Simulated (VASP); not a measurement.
# Ir (Fm-3m) in VASP: single point with PBE

Aim: the single point of Ir with PBE.

All numbers are computed with VASP 6.6.1; they aren't measurements. Logs are shortened: lines on timing, memory, paths and dates and some standing lists are left out, and cuts for length are marked.

**1. The cell of the first run**

The structure is cubic, space group Fm-3m (No. 225). The conventional cell has a = 3.831 Å, b = 3.831 Å, c = 3.831 Å, α = 90.00°, β = 90.00°, γ = 90.00°. Ir (site symmetry m-3m) has 12 Ir at 2.71 Å within 3.6 Å.

**2. Single point, PBE**

The input, INCAR:

```
PREC     = Accurate       # precision mode
ENCUT    = 500            # plane-wave cutoff, eV
EDIFF    = 1E-6           # SCF threshold, eV
ISMEAR   = 1              # smearing method
SIGMA    = 0.1            # smearing width, eV
LREAL    = F              # projectors in reciprocal space
LASPH    = T              # aspherical terms in the spheres
NELM     = 120            # most SCF steps
ALGO     = Normal         # electronic algorithm
ISIF     = 2              # what is computed and relaxed
LWAVE    = F              # write WAVECAR
LCHARG   = F              # write CHGCAR
GGA      = PE             # functional
NBANDS   = 10             # bands
GGA_COMPAT= F
```

The input, KPOINTS:

```
Automatic mesh
0
Gamma
  12 12 12
```

The input, POSCAR:

```
Ir
1.0
    0.0000000000      1.9156000000      1.9156000000
    1.9156000000      0.0000000000      1.9156000000
    1.9156000000      1.9156000000      0.0000000000
Ir
1
Direct
    0.0000000000      0.0000000000      0.0000000000
```

Potentials or basis: VASP PAW PBE potentials, release 64 (Ir).

Launch:

```sh
> cat potpaw_PBE.64/Ir/POTCAR > POTCAR
> mpirun -np 1 vasp_std > vasp.out
```

OUTCAR:

```text
PREC = Accurate
   ENCUT = 500
   EDIFF = 1E-6
   ISMEAR = 1
   LREAL = F
   LASPH = T
   NELM = 120
   ISIF = 2
   GGA = PE

 ion  position               nearest neighbor table
   1  0.000  0.000  0.000-

  LATTYP: Found a face centered cubic cell.
 ALAT       =     3.8312000000

  Lattice vectors:

 A1 = (   0.0000000000,   1.9156000000,   1.9156000000)
 A2 = (   1.9156000000,   0.0000000000,   1.9156000000)
 A3 = (   1.9156000000,   1.9156000000,   0.0000000000)

Analysis of symmetry for initial positions (statically):
=====================================================================
 Subroutine PRICEL returns:
 Original cell was already a primitive cell.

 Routine SETGRP: Setting up the symmetry group for a
 face centered cubic supercell.

 Subroutine GETGRP returns: Found 48 space group operations
 (whereof 48 operations were pure point group operations)
 out of a pool of 48 trial point group operations.

The static configuration has the point symmetry O_h .

Analysis of symmetry for dynamics (positions and initial velocities):
=====================================================================
 Subroutine PRICEL returns:
 Original cell was already a primitive cell.

 Routine SETGRP: Setting up the symmetry group for a
 face centered cubic supercell.

 Subroutine GETGRP returns: Found 48 space group operations
 (whereof 48 operations were pure point group operations)
 out of a pool of 48 trial point group operations.

The dynamic configuration has the point symmetry O_h .

 Subroutine INISYM returns: Found 48 space group operations
 (whereof 48 operations are pure point group operations),
 and found     1 'primitive' translations

----------------------------------------------------------------------------------------

                                     Primitive cell

  volume of cell :      14.0587

  direct lattice vectors                    reciprocal lattice vectors
     0.000000000  1.915600000  1.915600000    -0.261014826  0.261014826  0.261014826
     1.915600000  0.000000000  1.915600000     0.261014826 -0.261014826  0.261014826
     1.915600000  1.915600000  0.000000000     0.261014826  0.261014826 -0.261014826

  length of vectors
     2.709067500  2.709067500  2.709067500     0.452090940  0.452090940  0.452090940

  position of ions in fractional coordinates (direct lattice)
     0.000000000  0.000000000  0.000000000

  ion indices of the primitive-cell ions
   primitive index   ion index
                 1           1

----------------------------------------------------------------------------------------

 KPOINTS: Automatic mesh

Automatic generation of k-mesh.
 Grid dimensions read from file:
 generate k-points for:   12   12   12

 Generating k-lattice:

  Cartesian coordinates                     Fractional coordinates (reciprocal lattice)
    -0.021751235  0.021751235  0.021751235     0.083333333  0.000000000  0.000000000
     0.021751235 -0.021751235  0.021751235     0.000000000  0.083333333  0.000000000
     0.021751235  0.021751235 -0.021751235     0.000000000  0.000000000  0.083333333

  Length of vectors
     0.037674245  0.037674245  0.037674245

  Shift w.r.t. Gamma in fractional coordinates (k-lattice)
     0.000000000  0.000000000  0.000000000

 Subroutine IBZKPT returns following result:
 ===========================================

 Found     72 irreducible k-points:

 Following reciprocal coordinates:
            Coordinates               Weight
  0.000000  0.000000  0.000000      1.000000
  0.083333  0.000000  0.000000      8.000000
  0.166667  0.000000  0.000000      8.000000
  0.250000  0.000000  0.000000      8.000000
  0.333333  0.000000  0.000000      8.000000
  0.416667  0.000000  0.000000      8.000000
[... 16 lines left out ...]
  0.500000  0.166667  0.000000     24.000000
 -0.416667  0.166667  0.000000     24.000000
 [... further k-points ...]
   k-points           NKPTS =     72   k-points in BZ     NKDIM =     72   number of bands    NBANDS=     10
   number of dos      NEDOS =    301   number of ions     NIONS =      1
   total plane-waves  NPLWV =   8000
   dimension x,y,z NGX =    20 NGY =   20 NGZ =   20
   dimension x,y,z NGXF=    40 NGYF=   40 NGZF=   40
   ions per type =               1
   NGX,Y,Z   is equivalent  to a cutoff of  12.27, 12.27, 12.27 a.u.
   NGXF,Y,Z  is equivalent  to a cutoff of  24.55, 24.55, 24.55 a.u.
 SYSTEM =  unknown system
   PREC   = accura    normal or accurate (medium, high low for compatibility)
   ISTART =      0    job   : 0-new  1-cont  2-samecut
   ICHARG =      2    charge: 1-file 2-atom 10-const
   ISPIN  =      1    spin polarized calculation?
   LNONCOLLINEAR =      F non collinear calculations
   LSORBIT =      F    spin-orbit coupling
   LASPH  =      T    aspherical Exc in radial PAW
   ENCUT  =  500.0 eV  36.75 Ry    6.06 a.u.   4.94  4.94  4.94*2*pi/ulx,y,z
   NELM   =    120;   NELMIN=  2; NELMDL= -5     # of ELM steps
   EDIFF  = 0.1E-05   stopping-criterion for ELM
   LREAL  =      F    real-space projection
   EDIFFG = 0.1E-04   stopping-criterion for IOM
   NSW    =      0    number of steps for IOM
   IBRION =     -1    ionic relax: 0-MD 1-quasi-New 2-CG
   NFREE  =      0    steps in history (QN), initial steepest desc. (CG)
   ISIF   =      2    stress and relaxation
   ISYM   =      2    0-nonsym 1-usesym 2-fastsym
   POTIM  = 0.5000    time-step for ionic-motion
   TEBEG  =    0.0;   TEEND  =   0.0 temperature during run
   PSTRESS=    0.0 pullay stress
   NELECT =       9.0000    total number of electrons
   NUPDOWN=      -1.0000    fix difference up-down
   EMIN   =  10.00;   EMAX   =-10.00  energy-range for DOS
   EFERMI =   0.00;   METHOD = LEGACY
   ISMEAR =     1;   SIGMA  =   0.10  broadening in eV -4-tet -1-fermi 0-gaus
   EFERMI_NEDOS =   21; number of points for ismear=-14 and -15
   IALGO  =     38    algorithm
   IMIX   =      4    mixing-type and parameters
     AMIX     =   0.40;   BMIX     =  1.00
     AMIX_MAG =   1.60;   BMIX_MAG =  1.00
  volume/ion in A,a.u.               =      14.06        94.87
  Fermi-wavevector in a.u.,A,eV,Ry     =   1.410937  2.666284 27.085691  1.990742
  Thomas-Fermi vector in A             =   2.532839
   LORBIT       =      0    0 simple, 1 ext, 2 COOP (PROOUT), +10 PAW based schemes
   GGA     = PE    functional components
   LHFCALC =     F    Hartree Fock is set to
   AEXX    =    0.0000 exact exchange contribution
   IVDW    =     0    specifies the selected vdW correction
   LEPSILON=     F    determine dielectric tensor
   LRPA    =     F    only Hartree local field effects (RPA)
 non-spin polarized calculation
 Methfessel and Paxton  Order N= 1 SIGMA  =   0.10
  energy-cutoff  :      500.00
  volume of cell :       14.06
 maximum number of plane-waves:       368
   NGX =  9   NGY =  9   NGZ =  9

 number of electron       9.0000000 magnetization

 Free energy of the ion-electron system (eV)
  ---------------------------------------------------
  ext. energy  EPLUGINS =         0.00000000
  ---------------------------------------------------
  free energy    TOTEN  =        -8.85126524 eV

  energy without entropy =       -8.85206038  energy(sigma->0) =       -8.85153029

 E-fermi :  10.5723     XC(G=0): -14.0263

 val. band max:       10.5484489073   @ k =  -0.2500   0.0833   0.0000
 cond. band min:      10.6849443051   @ k =   0.3333   0.1667   0.0833
 fundamental gap:      0.1364953978
 Fermi energy:        10.5722959788

 k-point     1 :       0.0000    0.0000    0.0000
  band No.  band energies     occupation
      1      -0.6718      2.00000
      2       6.5914      2.00000
      3       6.5914      2.00000
      4       6.5914      2.00000
      5       9.3047      2.00000
      6       9.3047      2.00000
      7      24.8317      0.00000
      8      30.4510      0.00000
      9      30.4510      0.00000
     10      30.4510      0.00000

 k-point     2 :       0.0833    0.0000    0.0000
  band No.  band energies     occupation
      1      -0.3634      2.00000
      2       6.4309      2.00000
      3       6.7225      2.00000
      4       6.7225      2.00000
      5       9.2230      2.00000
      6       9.2230      2.00000
      7      25.3601      0.00000
      8      29.0037      0.00000
      9      30.9605      0.00000
     10      30.9605      0.00000

 k-point     3 :       0.1667    0.0000    0.0000
  band No.  band energies     occupation
      1       0.4824      2.00000
      2       6.1081      2.00000
      3       6.9886      2.00000
      4       6.9886      2.00000
      5       9.1454      2.00000
      6       9.1454      2.00000
      7      26.4299      0.00000
      8      26.8828      0.00000
      9      32.3833      0.00000
     10      32.3833      0.00000

 k-point     4 :       0.2500    0.0000    0.0000
  band No.  band energies     occupation
      1       1.5471      2.00000
      2       6.0790      2.00000
      3       7.0370      2.00000
      4       7.0370      2.00000
      5       9.4879      2.00000
      6       9.4879      2.00000
      7      24.3295      0.00000
      8      27.3247      0.00000
      9      34.2947      0.00000
     10      34.2952      0.00000
[... 222 lines left out ...]
 k-point    22 :       0.4167    0.1667    0.0000
  band No.  band energies     occupation
      1       3.1482      2.00000
      2       5.6601      2.00000
      3       6.3629      2.00000
      4       7.6719      2.00000
      5      11.3381     -0.00000
      6      11.6839     -0.00000
      7      21.0436      0.00000
      8      26.7715      0.00000
      9      28.9116      0.00000
     10      31.0539      0.00000

 k-point    23 :       0.5000    0.1667    0.0000
  band No.  band energies     occupation
      1       3.2274      2.00000
      2       5.6903      2.00000
      3       7.1599      2.00000
      4       7.4300      2.00000
      5      11.5019     -0.00000
      6      13.7205      0.00000
      7      18.1371      0.00000
      8      26.0294      0.00000
      9      28.9173      0.00000
     10      29.4461      0.00000

 k-point    24 :      -0.4167    0.1667    0.0000
  band No.  band energies     occupation
      1       3.2986      2.00000
      2       5.7153      2.00000
      3       7.3161      2.00000
      4       7.5011      2.00000
      5      10.9714     -0.00000
      6      14.3179      0.00000
      7      17.8203      0.00000
      8      25.8542      0.00000
      9      28.1355      0.00000
     10      30.1619      0.00000

 [... further k-points ...]

------------------------ aborting loop because EDIFF is reached ----------------------------------------

  FORCE on cell =-STRESS in cart. coord.  units (eV):
  Direction    XX          YY          ZZ          XY          YZ          ZX
  --------------------------------------------------------------------------------------
  -------------------------------------------------------------------------------------
  Total        1.0281421      1.0281421      1.0281421      0.0000000     -0.0000000      0.0000000
  in kB      117.1707560    117.1707560    117.1707560      0.0000000     -0.0000000      0.0000000
  external PRESSURE =     117.1707560 kB  Pullay stress =       0.0000000 kB

 VOLUME and BASIS-vectors are now :
 -----------------------------------------------------------------------------
  energy-cutoff  :      500.00
  volume of cell :       14.06
      direct lattice vectors                 reciprocal lattice vectors
     0.000000000  1.915600000  1.915600000    -0.261014826  0.261014826  0.261014826
     1.915600000  0.000000000  1.915600000     0.261014826 -0.261014826  0.261014826
     1.915600000  1.915600000  0.000000000     0.261014826  0.261014826 -0.261014826

 POSITION                                       TOTAL-FORCE (eV/Angst)
 -----------------------------------------------------------------------------------
      0.00000      0.00000      0.00000         0.000000     -0.000000     -0.000000
 -----------------------------------------------------------------------------------
    total drift:                                0.000000      0.000000     -0.000000

  FREE ENERGIE OF THE ION-ELECTRON SYSTEM (eV)
  ---------------------------------------------------
  free  energy   TOTEN  =        -8.8512652373 eV

  energy  without entropy=       -8.8520603823  energy(sigma->0) =       -8.85153029
```

Wall time 8.5 s (1 thread of Intel Xeon 8481C, shared host); peak memory 0.13 GiB.

Results:

```yaml
Free_energy: -8.8513 eV
Pressure: 11.7 GPa
Band_gap_on_the_k_mesh: zero (an odd number of electrons rules out a gap without spin polarisation)
```

Levels at points of the mesh, in eV from the Fermi level:
| k point | band 1 | band 2 | band 3 | band 4 | band 5 | band 6 | band 7 | band 8 |
| --- | --- | --- | --- | --- | --- | --- | --- | --- |
| (0.00, 0.00, 0.00) | -11.24 | -3.98 | -3.98 | -3.98 | -1.27 | -1.27 | 14.26 | 19.88 |
| (0.50, 0.00, 0.00) | -8.22 | -4.09 | -4.09 | -0.83 | 0.85 | 0.85 | 7.27 | 13.80 |
| (0.50, 0.50, 0.00) | -8.05 | -7.47 | 0.82 | 1.44 | 1.44 | 1.64 | 10.54 | 11.68 |

Caveat: the cell stands under pressure; spin-orbit coupling is left out, which moves the levels of the heavy elements.

The gap in the log of VASP goes by the Fermi energy; the results here count the filled bands.